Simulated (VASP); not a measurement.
# SiC (P6_3mc) in VASP: notebook

SiC is run at these levels: LDA; tasks: single point, relaxation of cell and atoms.

Program: VASP 6.6.1. These are calculated values, not measurements. Logs are shortened: lines on timing, memory, paths and dates and some standing lists are left out, and cuts for length are marked.

### Step 1. The cell of the first run

The structure is hexagonal, space group P6_3mc (No. 186). The conventional cell has a = 3.056 Å, b = 3.056 Å, c = 5.016 Å, α = 90.00°, β = 90.00°, γ = 120.00°. Si (site symmetry 3m) has 4 C at 1.87 to 1.89 Å within 2.5 Å. C (site symmetry 3m) has 4 Si at 1.87 to 1.89 Å within 2.5 Å.

### Step 2. Single point, LDA

Input file INCAR:

```
ALGO = Normal
EDIFF = 1E-6
ENCUT = 520
GGA = CA
ISIF = 2
ISMEAR = 0
LASPH = T
LCHARG = F
LREAL = F
LWAVE = F
NBANDS = 16
NELM = 80
PREC = Accurate
SIGMA = 0.01
```

Input file KPOINTS:

```
k-points
0
Gamma
  10 10 6
```

Input file POSCAR:

```
SiC
1.0
    3.0563839196      0.0000000000      0.0000000000
   -1.5281919598      2.6469061181      0.0000000000
    0.0000000000      0.0000000000      5.0158794344
Si C
2 2
Direct
    0.3333333333      0.6666666667      0.0045941154
    0.6666666667      0.3333333333      0.5045941154
    0.3333333333      0.6666666667      0.3804058846
    0.6666666667      0.3333333333      0.8804058846
```

Potentials or basis: VASP PAW LDA potentials, release 64 (Si, C).

The run is started by

```console
> cat potpaw_LDA.64/Si/POTCAR potpaw_LDA.64/C/POTCAR > POTCAR
> mpirun -np 1 vasp_std > vasp.out
```

OUTCAR:

```text
EDIFF = 1E-6
   ENCUT = 520
   GGA = CA
   ISIF = 2
   ISMEAR = 0
   LASPH = T
   LREAL = F
   NELM = 80
   PREC = Accurate

 ion  position               nearest neighbor table
   1  0.333  0.667  0.005-   4 1.87   4 1.87   4 1.87   3 1.89   2 3.07   2 3.07   2 3.07   2 3.07
                             2 3.07   2 3.07
   2  0.667  0.333  0.505-   3 1.87   3 1.87   3 1.87   4 1.89   1 3.07   1 3.07   1 3.07   1 3.07
                             1 3.07   1 3.07
   3  0.333  0.667  0.380-   2 1.87   2 1.87   2 1.87   1 1.89
   4  0.667  0.333  0.880-   1 1.87   1 1.87   1 1.87   2 1.89

  LATTYP: Found a hexagonal cell.
 ALAT       =     3.0563839196
 C/A-ratio  =     1.6411156341

  Lattice vectors:

 A1 = (   3.0563839196,   0.0000000000,   0.0000000000)
 A2 = (  -1.5281919598,   2.6469061181,   0.0000000000)
 A3 = (   0.0000000000,   0.0000000000,   5.0158794344)

Analysis of symmetry for initial positions (statically):
=====================================================================
 Subroutine PRICEL returns:
 Original cell was already a primitive cell.

 Routine SETGRP: Setting up the symmetry group for a
 hexagonal supercell.

 Subroutine GETGRP returns: Found 12 space group operations
 (whereof  6 operations were pure point group operations)
 out of a pool of 24 trial point group operations.

The static configuration has the point symmetry C_3v.
 The point group associated with its full space group is C_6v.

Analysis of symmetry for dynamics (positions and initial velocities):
=====================================================================
 Subroutine PRICEL returns:
 Original cell was already a primitive cell.

 Routine SETGRP: Setting up the symmetry group for a
 hexagonal supercell.

 Subroutine GETGRP returns: Found 12 space group operations
 (whereof  6 operations were pure point group operations)
 out of a pool of 24 trial point group operations.

The dynamic configuration has the point symmetry C_3v.
 The point group associated with its full space group is C_6v.

 Subroutine INISYM returns: Found 12 space group operations
 (whereof  6 operations are pure point group operations),
 and found     1 'primitive' translations

----------------------------------------------------------------------------------------

                                     Primitive cell

  volume of cell :      40.5783

  direct lattice vectors                    reciprocal lattice vectors
     3.056383920  0.000000000  0.000000000     0.327184027  0.188899786  0.000000000
    -1.528191960  2.646906118  0.000000000     0.000000000  0.377799573  0.000000000
     0.000000000  0.000000000  5.015879434     0.000000000  0.000000000  0.199366833

  length of vectors
     3.056383920  3.056383920  5.015879434     0.377799573  0.377799573  0.199366833

  position of ions in fractional coordinates (direct lattice)
     0.333333333  0.666666667  0.004594115
     0.666666667  0.333333333  0.504594115
     0.333333333  0.666666667  0.380405885
     0.666666667  0.333333333  0.880405885

  ion indices of the primitive-cell ions
   primitive index   ion index
                 1           1
                 2           2
                 3           3
                 4           4

----------------------------------------------------------------------------------------

 KPOINTS: k-points

Automatic generation of k-mesh.
 Grid dimensions read from file:
 generate k-points for:   10   10    6

 Generating k-lattice:

  Cartesian coordinates                     Fractional coordinates (reciprocal lattice)
     0.032718403  0.018889979  0.000000000     0.100000000  0.000000000  0.000000000
     0.000000000  0.037779957  0.000000000     0.000000000  0.100000000  0.000000000
     0.000000000  0.000000000  0.033227806     0.000000000  0.000000000  0.166666667

  Length of vectors
     0.037779957  0.037779957  0.033227806

  Shift w.r.t. Gamma in fractional coordinates (k-lattice)
     0.000000000  0.000000000  0.000000000

 Subroutine IBZKPT returns following result:
 ===========================================

 Found     56 irreducible k-points:

 Following reciprocal coordinates:
            Coordinates               Weight
  0.000000  0.000000  0.000000      1.000000
  0.100000  0.000000  0.000000      6.000000
  0.200000  0.000000  0.000000      6.000000
  0.300000  0.000000  0.000000      6.000000
  0.400000  0.000000  0.000000      6.000000
  0.500000  0.000000  0.000000      3.000000
[... 16 lines left out ...]
  0.300000  0.100000  0.166667     24.000000
  0.400000  0.100000  0.166667     24.000000
 [... further k-points ...]
   k-points           NKPTS =     56   k-points in BZ     NKDIM =     56   number of bands    NBANDS=     16
   number of dos      NEDOS =    301   number of ions     NIONS =      4
   total plane-waves  NPLWV =  23040
   dimension x,y,z NGX =    24 NGY =   24 NGZ =   40
   dimension x,y,z NGXF=    48 NGYF=   48 NGZF=   80
   ions per type =               2   2
   NGX,Y,Z   is equivalent  to a cutoff of  13.05, 13.05, 13.26 a.u.
   NGXF,Y,Z  is equivalent  to a cutoff of  26.11, 26.11, 26.52 a.u.
 SYSTEM =  unknown system
   PREC   = accura    normal or accurate (medium, high low for compatibility)
   ISTART =      0    job   : 0-new  1-cont  2-samecut
   ICHARG =      2    charge: 1-file 2-atom 10-const
   ISPIN  =      1    spin polarized calculation?
   LNONCOLLINEAR =      F non collinear calculations
   LSORBIT =      F    spin-orbit coupling
   LASPH  =      T    aspherical Exc in radial PAW
   ENCUT  =  520.0 eV  38.22 Ry    6.18 a.u.   5.68  5.68  9.33*2*pi/ulx,y,z
   NELM   =     80;   NELMIN=  2; NELMDL= -5     # of ELM steps
   EDIFF  = 0.1E-05   stopping-criterion for ELM
   LREAL  =      F    real-space projection
   EDIFFG = 0.1E-04   stopping-criterion for IOM
   NSW    =      0    number of steps for IOM
   IBRION =     -1    ionic relax: 0-MD 1-quasi-New 2-CG
   NFREE  =      0    steps in history (QN), initial steepest desc. (CG)
   ISIF   =      2    stress and relaxation
   ISYM   =      2    0-nonsym 1-usesym 2-fastsym
   POTIM  = 0.5000    time-step for ionic-motion
   TEBEG  =    0.0;   TEEND  =   0.0 temperature during run
   PSTRESS=    0.0 pullay stress
   NELECT =      16.0000    total number of electrons
   NUPDOWN=      -1.0000    fix difference up-down
   EMIN   =  10.00;   EMAX   =-10.00  energy-range for DOS
   EFERMI =   0.00;   METHOD = LEGACY
   ISMEAR =     0;   SIGMA  =   0.01  broadening in eV -4-tet -1-fermi 0-gaus
   EFERMI_NEDOS =   21; number of points for ismear=-14 and -15
   IALGO  =     38    algorithm
   IMIX   =      4    mixing-type and parameters
     AMIX     =   0.40;   BMIX     =  1.00
     AMIX_MAG =   1.60;   BMIX_MAG =  1.00
  volume/ion in A,a.u.               =      10.14        68.46
  Fermi-wavevector in a.u.,A,eV,Ry     =   1.200467  2.268554 19.607650  1.441122
  Thomas-Fermi vector in A             =   2.336302
   LORBIT       =      0    0 simple, 1 ext, 2 COOP (PROOUT), +10 PAW based schemes
   GGA     = CA    functional components
   LHFCALC =     F    Hartree Fock is set to
   AEXX    =    0.0000 exact exchange contribution
   IVDW    =     0    specifies the selected vdW correction
   LEPSILON=     F    determine dielectric tensor
   LRPA    =     F    only Hartree local field effects (RPA)
 non-spin polarized calculation
 Gauss-broadening in eV      SIGMA  =   0.01
  energy-cutoff  :      520.00
  volume of cell :       40.58
 maximum number of plane-waves:      1108
 NGX is ok and might be reduce to    24
   NGX = 11   NGY = 11   NGZ = 19

 number of electron      15.9999998 magnetization

 Free energy of the ion-electron system (eV)
  ---------------------------------------------------
  ext. energy  EPLUGINS =         0.00000000
  ---------------------------------------------------
  free energy    TOTEN  =       -33.27579746 eV

  energy without entropy =      -33.27579746  energy(sigma->0) =      -33.27579746

 E-fermi :   8.5157     XC(G=0): -11.6328

 val. band max:        8.4350240390   @ k =   0.0000   0.0000   0.0000
 cond. band min:      10.7105315052   @ k =   0.3000   0.3000   0.0000
 fundamental gap:      2.2755074662
 Fermi energy:         8.5157106446

 k-point     1 :       0.0000    0.0000    0.0000
  band No.  band energies     occupation
      1      -7.1984      2.00000
      2      -3.5083      2.00000
      3      -0.3933      2.00000
      4       7.1097      2.00000
      5       7.1097      2.00000
      6       8.3205      2.00000
[... 8 lines left out ...]
     15      17.4150      0.00000
     16      19.7529      0.00000

 k-point     2 :       0.1000    0.0000    0.0000
  band No.  band energies     occupation
      1      -7.0217      2.00000
      2      -3.3569      2.00000
      3      -0.2295      2.00000
      4       6.1596      2.00000
      5       6.8090      2.00000
      6       7.8035      2.00000
[... 8 lines left out ...]
     15      17.8340      0.00000
     16      18.5940      0.00000

 k-point     3 :       0.2000    0.0000    0.0000
  band No.  band energies     occupation
      1      -6.4981      2.00000
      2      -2.9215      2.00000
      3       0.2424      2.00000
      4       4.2458      2.00000
      5       6.1911      2.00000
      6       6.3479      2.00000
[... 8 lines left out ...]
     15      18.1840      0.00000
     16      18.6402      0.00000

 k-point     4 :       0.3000    0.0000    0.0000
  band No.  band energies     occupation
      1      -5.6526      2.00000
      2      -2.2968      2.00000
      3       0.8712      2.00000
      4       2.4146      2.00000
      5       4.6427      2.00000
      6       5.6030      2.00000
[... 8 lines left out ...]
     15      19.0039      0.00000
     16      20.0887      0.00000
[... 324 lines left out ...]
 k-point    22 :       0.2000    0.1000    0.1667
  band No.  band energies     occupation
      1      -5.8510      2.00000
      2      -3.0339      2.00000
      3       1.2815      2.00000
      4       3.4764      2.00000
      5       4.7567      2.00000
      6       5.6295      2.00000
[... 8 lines left out ...]
     15      18.6167      0.00000
     16      19.3456      0.00000

 k-point    23 :       0.3000    0.1000    0.1667
  band No.  band energies     occupation
      1      -4.8782      2.00000
      2      -2.3269      2.00000
      3       0.9651      2.00000
      4       2.8239      2.00000
      5       3.3743      2.00000
      6       4.8062      2.00000
[... 8 lines left out ...]
     15      19.3904      0.00000
     16      20.2542      0.00000

 k-point    24 :       0.4000    0.1000    0.1667
  band No.  band energies     occupation
      1      -3.8044      2.00000
      2      -2.1337      2.00000
      3       0.3369      2.00000
      4       1.9588      2.00000
      5       3.4834      2.00000
      6       4.5420      2.00000
[... 8 lines left out ...]
     15      19.9093      0.00000
     16      21.2813      0.00000

 [... further k-points ...]
[... 5 lines left out ...]
  --------------------------------------------------------------------------------------
  -------------------------------------------------------------------------------------
  Total        0.0978396      0.0978396      0.1051127      0.0000000     -0.0000000     -0.0000000
  in kB        3.8630638      3.8630638      4.1502289      0.0000000     -0.0000000     -0.0000000
  external PRESSURE =       3.9587855 kB  Pullay stress =       0.0000000 kB

 VOLUME and BASIS-vectors are now :
 -----------------------------------------------------------------------------
  energy-cutoff  :      520.00
  volume of cell :       40.58
      direct lattice vectors                 reciprocal lattice vectors
     3.056383920  0.000000000  0.000000000     0.327184027  0.188899786  0.000000000
    -1.528191960  2.646906118  0.000000000     0.000000000  0.377799573  0.000000000
     0.000000000  0.000000000  5.015879434     0.000000000  0.000000000  0.199366833

 POSITION                                       TOTAL-FORCE (eV/Angst)
 -----------------------------------------------------------------------------------
     -0.00000      1.76460      0.02304         0.000000      0.000000      0.000490
      1.52819      0.88230      2.53098        -0.000000      0.000000      0.000490
     -0.00000      1.76460      1.90807         0.000000     -0.000000     -0.000490
      1.52819      0.88230      4.41601        -0.000000      0.000000     -0.000490
 -----------------------------------------------------------------------------------
    total drift:                               -0.000000      0.000000     -0.000116

  FREE ENERGIE OF THE ION-ELECTRON SYSTEM (eV)
  ---------------------------------------------------
  free  energy   TOTEN  =       -33.2757974569 eV

  energy  without entropy=      -33.2757974569  energy(sigma->0) =      -33.27579746
```

It took 9.9 s on 1 thread of Intel Xeon 6975P-C (Granite Rapids), shared host; peak memory 0.15 GiB.

What came out:

```
Free energy            : -33.2758 eV
Pressure               : 0.4 GPa
Band gap on the k mesh : 2.28 eV (least direct gap 3.91 eV)
```

Levels at points of the mesh, in eV from the valence-band top:
| k point | band 5 | band 6 | band 7 | band 8 | band 9 | band 10 | band 11 | band 12 |
| --- | --- | --- | --- | --- | --- | --- | --- | --- |
| (0.00, 0.00, 0.00) | -1.33 | -0.11 | 0.00 | 0.00 | 4.92 | 6.42 | 6.67 | 6.67 |
| (0.50, 0.00, 0.00) | -5.51 | -3.37 | -3.36 | -1.20 | 2.71 | 4.16 | 6.95 | 7.11 |
| (0.00, 0.00, 0.50) | -0.72 | -0.72 | -0.72 | -0.72 | 6.00 | 6.00 | 7.35 | 7.35 |
| (0.50, 0.00, 0.50) | -2.48 | -2.48 | -2.35 | -2.35 | 3.25 | 3.25 | 5.23 | 5.23 |

### Step 3. Relaxation of cell and atoms, LDA

This run uses another cell than the first one, of 10.34 Å³/atom.

Input file INCAR:

```
PREC     = Accurate       # precision mode
ENCUT    = 600            # plane-wave cutoff, eV
EDIFF    = 1E-6           # SCF threshold, eV
ISMEAR   = 0              # smearing method
SIGMA    = 0.01           # smearing width, eV
LREAL    = F              # projectors in reciprocal space
LASPH    = T              # aspherical terms in the spheres
NELM     = 80             # most SCF steps
ALGO     = Normal         # electronic algorithm
ISIF     = 3              # what is computed and relaxed
LWAVE    = F              # write WAVECAR
LCHARG   = F              # write CHGCAR
GGA      = CA             # functional
IBRION   = 2              # ionic algorithm
NSW      = 80             # ionic steps
EDIFFG   = -0.001         # ionic threshold
```

Input file KPOINTS:

```
regular mesh
0
Gamma
  10 10 6
```

Input file POSCAR:

```
SiC
1.0
    3.0760000000      0.0000000000      0.0000000000
   -1.5380000000      2.6638941420      0.0000000000
    0.0000000000      0.0000000000      5.0480000000
Si C
2 2
Direct
    0.3333333333      0.6666666667      0.0000000000
    0.6666666667      0.3333333333      0.5000000000
    0.3333333333      0.6666666667      0.3850000000
    0.6666666667      0.3333333333      0.8850000000
```

Potentials or basis: VASP PAW LDA potentials, release 64 (Si, C).

The run is started by

```console
> cat potpaw_LDA.64/Si/POTCAR potpaw_LDA.64/C/POTCAR > POTCAR
> mpirun -np 1 vasp_std > vasp.out
```

It took 50 s on 1 thread of Intel Xeon 6975P-C (Granite Rapids), shared host; peak memory 0.17 GiB.

Results (log left out):

```
Free energy                           : -33.2811 eV
Relaxed volume                        : 10.16 Å³/atom
Relaxed cell                          : a = 3.057 Å, b = 3.057 Å, c = 5.018 Å, α = 90.00°, β = 90.00°, γ = 120.00°
Space group after relaxing (to 0.1 Å) : P6_3mc (No. 186)
Energy gained by relaxing             : 11.1 meV/atom
Ionic steps                           : 8
Pressure after relaxing               : 0.0 GPa
Band gap on the k mesh                : 2.28 eV (least direct gap 3.91 eV)
```

The path:
```csv
step,energy change (eV),largest force (eV/Å),pressure (GPa),volume (Å³)
1,0.0000,0.7344,-3.74,41.36
2,-0.0074,0.6671,4.26,39.93
3,-0.0419,0.0779,0.20,40.58
4,-0.0419,0.0626,0.29,40.57
5,-0.0445,0.0131,0.16,40.59
6,-0.0446,0.0023,0.18,40.59
7,-0.0446,0.0019,-0.15,40.65
8,-0.0446,0.0000,0.00,40.62
```

Final structure:
```
Si C
1.0
     3.05741    0.00000    0.00000
    -1.52870    2.64779    0.00000
     0.00000    0.00000    5.01785
Si C
2 2
Cartesian
  0.0000 1.7652 0.0231
  1.5287 0.8826 2.5320
  0.0000 1.7652 1.9088
  1.5287 0.8826 4.4177
```

Levels at points of the mesh, in eV from the valence-band top:
| k point | band 6 | band 7 | band 8 | band 9 | band 10 | band 11 |
| --- | --- | --- | --- | --- | --- | --- |
| (0.00, 0.00, 0.00) | -0.11 | 0.00 | 0.00 | 4.92 | 6.41 | 6.66 |
| (0.50, 0.00, 0.00) | -3.37 | -3.36 | -1.20 | 2.71 | 4.16 | 6.95 |
| (0.00, 0.00, 0.50) | -0.72 | -0.72 | -0.72 | 5.99 | 5.99 | 7.34 |
| (0.50, 0.00, 0.50) | -2.47 | -2.35 | -2.35 | 3.25 | 3.25 | 5.23 |
